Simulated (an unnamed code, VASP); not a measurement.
## One calculation of AlP, two programs

```
CELL_PARAMETERS angstrom
0.00000 2.76137 2.76137
2.76137 0.00000 2.76137
2.76137 2.76137 0.00000
ATOMIC_POSITIONS crystal
P 0.75000 0.75000 0.75000
Al 0.00000 0.00000 0.00000
```

Alike in both runs: task single point; functional PBE; k mesh 8 × 8 × 8; occupations fermi-dirac, width 0.05 eV; no spin polarisation.

```csv
,VASP,unnamed code
version,VASP 6.6.1,unnamed code
potentials or method,"VASP PAW PBE potentials, release 64 (P, Al)",unnamed-code PAW
plane-wave cutoff (eV),500,420
valence electrons in the cell,8,8
```

```csv
,VASP,unnamed code,unnamed code less VASP
gap on the k mesh at the Fermi level (eV),1.65,1.65,+0.002
least direct gap on the mesh (eV),3.01,3.02,+0.002
pressure (GPa),-0.8,-0.7,+0.09
```

Time and hardware:

|  | VASP | unnamed code |
| --- | --- | --- |
| wall time | not given | 0.84 s |
| run on | 1 core | 1 thread |
| processor | Intel Xeon Platinum 8375C (Ice Lake) | Intel Xeon at 2.3 GHz |
| launch command | `mpirun -np 1 vasp_std > vasp.out` | `dft run input.yaml --threads 1 --pin off --max-ram 3584MiB --backend cpu --events-out ev --progress --plain --runs-dir out` |

Each time is that of a single run on a shared host, so it is rough. A time includes anything else that the run computed. The unnamed code was a development build. These times show the scale of the cost.
